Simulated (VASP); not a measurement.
Runs of VASP 6.6.1 on Nb. The structure is that of space group Im-3m (No. 229), or close to it. The cells are those of the table. 

```tsv
task	cell	k mesh	gap on the mesh (eV)	pressure (GPa)	relaxed volume (Å³/atom)
single point	a = 2.813 Å, angles 109.5°, 1 atom	18 × 18 × 18	none	-0.2	-
relaxation of cell and atoms	relaxed from a = 2.818 Å, angles 109.5°, 1 atom	18 × 18 × 18	none	0.0	17.11
single point	a = 2.882 Å, angles 109.5°, 1 atom	8 × 8 × 8	none	-12.0	-
relaxation of cell and atoms	relaxed from a = 2.882 Å, angles 109.5°, 1 atom	8 × 8 × 8	none	-0.1	(b)
single point	a = 2.818 Å, angles 109.5°, 1 atom	8 × 8 × 8	none	(a)	-
```

Alike in all rows: level LDA; potentials or basis VASP PAW LDA potentials, release 64 (Nb_sv); no spin polarisation; cutoff (eV) 500; smearing gaussian 0.1 eV.

Q: Fill in the values left out.

A: (a) -0.3; (b) 17.21.

Caveats: the cell stands under tension (at least some runs).

A k mesh can miss the band edges, and the runs leave out spin-orbit coupling on Nb.

A gap of «none» marks levels without a gap at the run's occupations.

Wall times: LDA single point (3 runs), 4.6 to 22 s each; LDA cell relaxation (2 runs), 12 to 53 s each. They ran on one MPI rank of Intel Xeon (Emerald Rapids) or Intel Xeon 8481C. Launch command: `mpirun -np 1 vasp_std > vasp.out`. Each time covers all that its run computed. The hosts were shared, so the times are rough.
